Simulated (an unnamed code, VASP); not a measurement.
**BaO in VASP and in the unnamed code**

```
Ba O
1.0
     0.00000    2.75000    2.75000
     2.75000    0.00000    2.75000
     2.75000    2.75000    0.00000
Ba O
1 1
Direct
  0.00000 0.00000 0.00000
  0.50000 0.50000 0.50000
```

Alike in both runs: task relaxation of cell and atoms; functional PBEsol; k mesh 8 × 8 × 8; no spin polarisation.

|  | VASP | unnamed code |
| --- | --- | --- |
| version | VASP 6.6.1 | unnamed code |
| potentials or method | VASP PAW PBE potentials, release 64 (Ba_sv, O_h) | PAW with the unnamed code's default frozen-core files, scalar-relativistic |
| plane-wave cutoff (eV) | 1340 | 420 |
| occupations | gaussian, width 0.01 eV | fixed |
| valence electrons in the cell | 16 | 16 |

```csv
,VASP,unnamed code,unnamed code less VASP
relaxed volume (Å³/atom),21.16,20.69,-0.472
relaxed length of the cell vector where the two differ most in proportion (Å),3.912,3.882,-0.0293
```

VASP's potentials were made for PBE, not for PBEsol.

Neither program's run includes spin-orbit coupling.

Cost of the runs:

|  | VASP | unnamed code |
| --- | --- | --- |
| wall time | not given | 2.8 s |
| run on | 1 core | 1 thread |
| processor | Intel Xeon Platinum 8259CL (Skylake/Cascade Lake) | Intel Xeon Platinum 8488C (Sapphire Rapids) |
| launch command | `mpirun -np 1 vasp_std > vasp.out` | `dft run input.yaml --threads 1 --pin off --max-ram 3072MiB --backend cpu --events-out ev --progress --plain --runs-dir out` |

Each run was timed once on a shared host, so it is rough. The unnamed code's time covers its whole relaxation, of 4 steps. The unnamed code was a development build.
